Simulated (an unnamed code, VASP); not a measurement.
Two plane-wave programs on SiNi

INCAR

```
SYSTEM = SiNi
  PREC = Accurate
  ENCUT = 520
  EDIFF = 1E-7
  ISMEAR = 0
  SIGMA = 0.15
  LREAL = Auto
  LASPH = .True.
  NELM = 80
  ALGO = Fast
  ISIF = 2
  LWAVE = .False.
  LCHARG = .False.
  GGA = PS
  NBANDS = 70
```

KPOINTS

```
Automatic mesh
0
Gamma
  8 12 4
  0 0 0
```

Contents of POSCAR:

```
SiNi
1.0
   -5.0878282958      0.0000000000      0.0000000000
    0.0000000000     -3.3577714519      0.0000000000
   -4.0702626366      0.0000000000     11.0556604556
Si Ni
8 8
Direct
    0.0439501429      0.2500000000      0.7932777411
    0.4439501429      0.2500000000      0.2932777411
    0.7868054713      0.7500000000      0.0432777411
    0.3868054713      0.7500000000      0.5432777411
   -0.5868054713      0.2500000000      0.9567222589
   -0.1868054713      0.2500000000      0.4567222589
    0.1560498571      0.7500000000      0.2067222589
   -0.2439501429      0.7500000000      0.7067222589
    0.3157447219      0.7500000000      0.8436931839
    0.7157447219      0.7500000000      0.3436931839
    0.4343461839      0.2500000000      0.0936931839
    0.0343461839      0.2500000000      0.5936931839
   -0.2343461839      0.7500000000      0.9063068161
    0.1656538161      0.7500000000      0.4063068161
   -0.1157447219      0.2500000000      0.1563068161
   -0.5157447219      0.2500000000      0.6563068161
```

Input for the unnamed code:

```yaml
crystal:
  lattice:
    - [-5.0878282958, 0.0, 0.0]
    - [0.0, -3.3577714519, 0.0]
    - [-4.0702626366, 0.0, 11.0556604556]
  atoms:
    - { symbol: Si, position: [0.0439501429, 0.25, 0.7932777411] }
    - { symbol: Si, position: [0.4439501429, 0.25, 0.2932777411] }
    - { symbol: Si, position: [0.7868054713, 0.75, 0.0432777411] }
    - { symbol: Si, position: [0.3868054713, 0.75, 0.5432777411] }
    - { symbol: Si, position: [-0.5868054713, 0.25, 0.9567222589] }
    - { symbol: Si, position: [-0.1868054713, 0.25, 0.4567222589] }
    - { symbol: Si, position: [0.1560498571, 0.75, 0.2067222589] }
    - { symbol: Si, position: [-0.2439501429, 0.75, 0.7067222589] }
    - { symbol: Ni, position: [0.3157447219, 0.75, 0.8436931839] }
    - { symbol: Ni, position: [0.7157447219, 0.75, 0.3436931839] }
    - { symbol: Ni, position: [0.4343461839, 0.25, 0.0936931839] }
    - { symbol: Ni, position: [0.0343461839, 0.25, 0.5936931839] }
    - { symbol: Ni, position: [-0.2343461839, 0.75, 0.9063068161] }
    - { symbol: Ni, position: [0.1656538161, 0.75, 0.4063068161] }
    - { symbol: Ni, position: [-0.1157447219, 0.25, 0.1563068161] }
    - { symbol: Ni, position: [-0.5157447219, 0.25, 0.6563068161] }
basis:
  ecutwfc: 420
kpoints:
  mp_grid: { grid: [8, 12, 4] }
hamiltonian:
  xc: pbesol
scf:
  occupations: { method: gaussian, width: 0.15 }
output:
  forces: true
  stress: true
  eigenvalues: true
```

Alike in both runs: task single point; functional PBEsol; k mesh 8 × 12 × 4; occupations gaussian, width 0.15 eV; no spin polarisation.

```csv
,VASP,unnamed code
version,VASP 6.6.1,unnamed code
potentials or method,"VASP PAW PBE potentials, release 64 (Si, Ni)","scalar-relativistic, plane waves, PAW"
plane-wave cutoff (eV),520,420
valence electrons in the cell,112,176
```

VASP gave:

```
gap on the k mesh at the Fermi level (eV)                     : none
pressure (GPa)                                                : 17.2
traceless stress, the component that is largest in VASP (GPa) : 25.09
rms of the force components (eV/Å)                            : 4.863
```

Task: What did the unnamed code give for the same quantities?

Result: gap on the k mesh at the Fermi level (eV): none; pressure (GPa): 16.9; traceless stress, the component that is largest in VASP (GPa): 24.87; rms of the force components (eV/Å): 4.793.

VASP's potentials were made for PBE, not for PBEsol. Atom by atom the forces differ by 0.072 eV/Å (rms over components). A gap of «none» marks a metal or a gap that the smearing closes. With one functional, cell and mesh, what is left measures potentials, basis and numerics. VASP's potentials hold 112 valence electrons a cell and the unnamed code's 176, so a difference there can come from the potentials and not from the codes.

Cost of the runs:

|  | unnamed code | VASP |
| --- | --- | --- |
| wall time | 46 s | not given |
| run on | 2 threads | 1 core |
| processor | Intel Xeon 6975P-C (Granite Rapids) | virtual AMD Turin |
| launch command | `dft run input.yaml --threads 2 --pin off --max-ram 5120MiB --backend cpu --events-out ev --progress --plain --runs-dir out` | `mpirun -np 1 vasp_std > vasp.out` |

Each run was timed once on a host shared with other jobs, which can slow it. A time includes anything else that the run computed. The unnamed code was a development build. These times show the scale of the cost.
